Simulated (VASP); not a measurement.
# InSe (R3m) in VASP: a series of runs, part 2 of 2

VASP 6.6.1. The steps go on from the part before.

**5. Single point, PBEsol**

This run uses another cell than the first one, of 29.33 Å³/atom.

File INCAR:

```
SYSTEM = InSe
PREC = Accurate
ENCUT = 520
EDIFF = 1E-6
ISMEAR = -1
SIGMA = 0.05
LREAL = .FALSE.
LASPH = .TRUE.
NELM = 100
ALGO = Normal
ISIF = 2
LWAVE = .FALSE.
LCHARG = .FALSE.
GGA = PS
NBANDS = 27
```

File KPOINTS:

```
Automatic mesh
0
G
  8 8 8
  0 0 0
```

File POSCAR:

```
InSe
1.0
    2.0046907087      1.1574087203      8.4279877096
   -2.0046907087      1.1574087203      8.4279877096
    0.0000000000     -2.3148174406      8.4279877096
In Se
2 2
Direct
    0.8894208123      0.8894208123      0.8894208123
   -0.0007606265     -0.0007606265     -0.0007606265
    0.1722638460      0.1722638460      0.1722638460
    0.3830759683      0.3830759683      0.3830759683
```

Potentials or basis: VASP PAW PBE potentials, release 64 (In_d, Se).

On the command line:

```console
cat potpaw_PBE.64/In_d/POTCAR potpaw_PBE.64/Se/POTCAR > POTCAR
mpirun -np 1 vasp_std > vasp.out
```

OUTCAR:

```text
SYSTEM = InSe
   PREC = Accurate
   ENCUT = 520
   EDIFF = 1E-6
   ISMEAR = -1
   LREAL = .FALSE.
   LASPH = .TRUE.
   NELM = 100
   ISIF = 2
   GGA = PS

 ion  position               nearest neighbor table
   1  0.889  0.889  0.889-   3 2.64   3 2.64   3 2.64   2 2.78
   2  0.999  0.999  0.999-   4 2.64   4 2.64   4 2.64   1 2.78
   3  0.172  0.172  0.172-   1 2.64   1 2.64   1 2.64
   4  0.383  0.383  0.383-   2 2.64   2 2.64   2 2.64

  LATTYP: Found a trigonal (rhomboedric) cell.
 ALAT       =     8.7401004924
 COS(alpha) =     0.8947815503
[... 917 lines left out ...]
  Direction    XX          YY          ZZ          XY          YZ          ZX
  --------------------------------------------------------------------------------------
  -------------------------------------------------------------------------------------
  Total        0.0413848      0.0413848      0.0290132      0.0000000      0.0000000      0.0000000
  in kB        0.5651218      0.5651218      0.3961840      0.0000000      0.0000000      0.0000000
  external PRESSURE =       0.5088092 kB  Pullay stress =       0.0000000 kB

 VOLUME and BASIS-vectors are now :
 -----------------------------------------------------------------------------
  energy-cutoff  :      520.00
  volume of cell :      117.33
      direct lattice vectors                 reciprocal lattice vectors
     2.004690709  1.157408720  8.427987710     0.249415033  0.143999837  0.039550762
    -2.004690709  1.157408720  8.427987710    -0.249415033  0.143999837  0.039550762
     0.000000000 -2.314817441  8.427987710     0.000000000 -0.287999673  0.039550762

 POSITION                                       TOTAL-FORCE (eV/Angst)
 -----------------------------------------------------------------------------------
      0.00000      0.00000     22.48808         0.000000     -0.000000      0.018144
      0.00000      0.00000     25.26473         0.000000      0.000000     -0.018686
      0.00000      0.00000      4.35551         0.000000      0.000000     -0.018584
      0.00000      0.00000      9.68568         0.000000      0.000000      0.019126
 -----------------------------------------------------------------------------------
    total drift:                               -0.000000     -0.000000     -0.000525

  FREE ENERGIE OF THE ION-ELECTRON SYSTEM (eV)
  ---------------------------------------------------
  free  energy   TOTEN  =       -15.5981620162 eV

  energy  without entropy=      -15.5980912710  energy(sigma->0) =      -15.59812664
```

OSZICAR:

```text
N       E                     dE             d eps       ncg     rms          rms(c)
DAV:   1     0.336593780472E+03    0.33659E+03   -0.17248E+04  3510   0.154E+03
DAV:   2     0.242881046016E+02   -0.31231E+03   -0.30261E+03  3543   0.382E+02
DAV:   3    -0.142550309510E+02   -0.38543E+02   -0.37688E+02  4457   0.145E+02
DAV:   4    -0.159910934498E+02   -0.17361E+01   -0.17315E+01  4171   0.312E+01
DAV:   5    -0.160635015879E+02   -0.72408E-01   -0.72397E-01  5372   0.626E+00    0.647E+00
DAV:   6    -0.156325914902E+02    0.43091E+00   -0.82326E-01  4946   0.156E+01    0.392E+00
DAV:   7    -0.156014616464E+02    0.31130E-01   -0.32039E-01  4883   0.428E+00    0.112E+00
DAV:   8    -0.155979911456E+02    0.34705E-02   -0.28686E-02  5358   0.185E+00    0.544E-01
DAV:   9    -0.155980812274E+02   -0.90082E-04   -0.47601E-03  4397   0.508E-01    0.141E-01
DAV:  10    -0.155981061610E+02   -0.24934E-04   -0.30772E-04  4836   0.129E-01    0.723E-02
DAV:  11    -0.155981632240E+02   -0.57063E-04   -0.10975E-04  4394   0.994E-02    0.202E-02
DAV:  12    -0.155981591583E+02    0.40657E-05   -0.15181E-05  5318   0.457E-02    0.137E-02
DAV:  13    -0.155981614271E+02   -0.22688E-05   -0.34347E-06  3351   0.109E-02    0.711E-03
DAV:  14    -0.155981620162E+02   -0.58907E-06   -0.16255E-06  3138   0.168E-02
   1 F= -.15598162E+02 E0= -.15598127E+02  d E =-.707451E-04
```

It took 18 min on 1 thread of Intel Xeon Platinum 8259CL at 2.50GHz (Skylake/Cascade Lake), shared host; peak memory 0.74 GiB.

Results:

| Item | Value |
| --- | --- |
| Free energy | -15.5982 eV |
| Pressure | 0.1 GPa |
| Largest force | 0.019 eV/Å |
| Band gap on the k mesh | 0.35 eV |

Forces in eV/Å, atoms in the order of the input:
```
In   0.000  0.000  0.018
In   0.000  0.000 -0.019
Se   0.000  0.000 -0.019
Se   0.000  0.000  0.019
```

Caveat: the PAW data sets were made with another functional, which shifts forces and pressure a little; spin-orbit coupling is left out, which moves the levels of the heavy elements.

**6. Single point, PBE**

This run uses another cell than the first one, of 33.45 Å³/atom.

File INCAR:

```
PREC = Accurate ; ENCUT = 520
EDIFF = 1E-6 ; ISMEAR = -1
SIGMA = 0.05 ; LREAL = False
LASPH = True ; NELM = 60
ALGO = Normal ; ISIF = 2
LWAVE = False ; LCHARG = False
GGA = PE ; NBANDS = 27
```

File KPOINTS:

```
regular mesh
0
Gamma
  8 8 8
```

File POSCAR:

```
InSe
1.0
    2.0435032647      1.1798171600      9.2492340074
   -2.0435032647      1.1798171600      9.2492340074
    0.0000000000     -2.3596343199      9.2492340074
In Se
2 2
Direct
    0.8934331886      0.8934331886      0.8934331886
   -0.0047636459     -0.0047636459     -0.0047636459
    0.1808763913      0.1808763913      0.1808763913
    0.3744540659      0.3744540659      0.3744540659
```

Potentials or basis: VASP PAW PBE potentials, release 64 (In_d, Se).

On the command line:

```console
cat potpaw_PBE.64/In_d/POTCAR potpaw_PBE.64/Se/POTCAR > POTCAR
mpirun -np 1 vasp_std > vasp.out
```

Run time: 18 min. Hardware: 1 thread of Intel Xeon Platinum 8259CL at 2.50GHz (Skylake/Cascade Lake), shared host; peak memory 0.81 GiB.

It converged, with:

* Free energy: -14.2242 eV
* Pressure: 0.0 GPa
* Largest force: 0.012 eV/Å
* Band gap on the k mesh: 0.73 eV

Forces in eV/Å, atoms in the order of the input:
```
In   0.000  0.000  0.008
In   0.000  0.000 -0.009
Se   0.000  0.000 -0.012
Se   0.000  0.000  0.012
```

Levels at points of the mesh, in eV from the valence-band top:
```csv
k point,band 15,band 16,band 17,band 18,band 19,band 20,band 21,band 22,band 23,band 24
"(0.00, 0.00, 0.00)",-0.94,-0.94,-0.90,-0.90,-0.80,1.43,2.23,4.52,4.52,5.73
"(0.50, 0.00, 0.00)",-2.86,-1.92,-1.84,-1.81,-1.30,1.70,2.00,3.92,4.14,4.86
"(0.50, 0.50, 0.00)",-2.76,-1.99,-1.98,-1.74,-1.21,1.65,2.06,3.70,4.06,4.72
"(0.50, 0.50, 0.50)",-0.98,-0.98,-0.87,-0.87,0.00,0.73,2.29,4.50,4.50,5.77
```

Caveat: spin-orbit coupling is left out, which moves the levels of the heavy elements.

**7. Summary**

| level | potentials or basis | cell | smearing | gap on the mesh (eV) | pressure (GPa) | largest force (eV/Å) |
| --- | --- | --- | --- | --- | --- | --- |
| PBE | VASP PAW PBE potentials, release 64 (In_d, Se) | a = 8.750 Å, angles 26.4°, 4 atoms, atomic positions A | gaussian 0.019 eV | 0.43 | 2.8 | 0.38 |
| PBE | VASP PAW PBE potentials, release 64 (In_d, Se) | a = 8.750 Å, angles 26.4°, 4 atoms, atomic positions A | gaussian 0.02 eV | 0.43 | 2.8 | 0.38 |
| LDA | VASP PAW LDA potentials, release 64 (In_d, Se) | a = 8.450 Å, angles 27.2°, 4 atoms, atomic positions B | fermi-dirac 0.05 eV | 0.21 | 0.2 | 0.03 |
| PBEsol | VASP PAW PBE potentials, release 64 (In_d, Se) | a = 8.740 Å, angles 26.5°, 4 atoms, atomic positions C | fermi-dirac 0.05 eV | 0.35 | 0.1 | 0.02 |
| PBE | VASP PAW PBE potentials, release 64 (In_d, Se) | a = 9.545 Å, angles 24.7°, 4 atoms, atomic positions D | fermi-dirac 0.05 eV | 0.73 | 0.0 | 0.01 |

Alike in all rows: task single point; no spin polarisation; k mesh 8 × 8 × 8; cutoff (eV) 520.

Caveats: spin-orbit coupling is left out, which moves the levels of the heavy elements; the PAW data sets were made with another functional, which shifts forces and pressure a little (at least some runs).

Absolute energies hang on the potentials; compare differences alone.

**8. Against experiment**

Step 4. Measured gap of InSe: 1.25 eV (300 K; “The Interaction of Hydrogen with the van der Waals Crystal γ-InSe”, 2020, pmc:7321205). This calculation gives 0.21 eV (-1.04 eV). So large a miss can be the level of theory's own, or it may mean another phase, state or a wrong row. Spin-orbit coupling on In, Se is left out. The value is that of LDA on a finite k mesh, which can miss the band edges, without temperature or zero-point motion. Semilocal functionals fall short of measured gaps as a rule.

Step 5. Against the measured gap of InSe, 1.25 eV (300 K; “The Interaction of Hydrogen with the van der Waals Crystal γ-InSe”, 2020, pmc:7321205), the calculated 0.35 eV is off by -0.90 eV. Spin-orbit coupling on In, Se is left out. The value is that of PBEsol on a finite k mesh, which can miss the band edges, without temperature or zero-point motion. Semilocal functionals fall short of measured gaps as a rule.

Step 6. Measured gap of InSe: 1.25 eV (300 K; “The Interaction of Hydrogen with the van der Waals Crystal γ-InSe”, 2020, pmc:7321205). This calculation gives 0.73 eV (-0.52 eV). Spin-orbit coupling on In, Se is left out. The value is that of PBE on a finite k mesh, which can miss the band edges, without temperature or zero-point motion. Semilocal functionals fall short of measured gaps as a rule.
